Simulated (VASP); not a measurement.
Input of a VASP 6.6.1 run:

Contents of INCAR:

```
SYSTEM = B
PREC = Accurate
ENCUT = 600
EDIFF = 1E-6
ISMEAR = 0
SIGMA = 0.02
LREAL = .FALSE.
LASPH = .TRUE.
NELM = 100
ALGO = Normal
ISIF = 3
LWAVE = .FALSE.
LCHARG = .FALSE.
GGA = PE
IVDW = 12
IBRION = 2
NSW = 100
EDIFFG = -0.005
```

File KPOINTS:

```
Automatic mesh
0
G
  9 9 9
  0 0 0
```

File POSCAR:

```
B
1.0
    2.4491963929      1.4140441968      4.1747204365
   -2.4491963929      1.4140441968      4.1747204365
    0.0000000000     -2.8280883935      4.1747204365
B
12
Direct
    0.0099700400      0.6542851200      0.0099700400
    0.0099700400      0.0099700400      0.6542851200
    0.6542851200      0.0099700400      0.0099700400
    0.3457148800      0.9900299600      0.9900299600
    0.9900299600      0.3457148800      0.9900299600
    0.9900299600      0.9900299600      0.3457148800
    0.2205655700      0.6316348300      0.2205655700
    0.2205655700      0.2205655700      0.6316348300
    0.6316348300      0.2205655700      0.2205655700
    0.3683651700      0.7794344300      0.7794344300
    0.7794344300      0.3683651700      0.7794344300
    0.7794344300      0.7794344300      0.3683651700
```

Potentials or basis: VASP PAW PBE potentials, release 64 (B).

Command:

```sh
$ cat potpaw_PBE.64/B/POTCAR > POTCAR
$ mpirun -np 1 vasp_std > vasp.out
```

Estimate the space group after relaxing (to 0.1 Å).

R-3m (No. 166).

What does it give for the relaxed volume?

7.08 Å³/atom.

Final structure:
```
B
1.0
     2.43056    1.40329    4.15430
    -2.43056    1.40329    4.15430
     0.00000   -2.80657    4.15430
B
12
Cartesian
  -1.5625 0.9021 2.8032
  0.0000 -1.8043 2.8032
  1.5625 0.9021 2.8032
  -1.5625 -0.9021 9.6597
  1.5625 -0.9021 9.6597
  0.0000 1.8043 9.6597
  -0.9901 0.5717 4.4587
  0.0000 -1.1433 4.4587
  0.9901 0.5717 4.4587
  -0.9901 -0.5717 8.0042
  0.9901 -0.5717 8.0042
  0.0000 1.1433 8.0042
```

The PBE+D3(BJ) cell relaxation behind this (12 atoms in its input) took 8.3 min of wall time on one MPI rank of Intel Xeon 6975P-C (Granite Rapids). The host was shared with other jobs, which can slow a run.
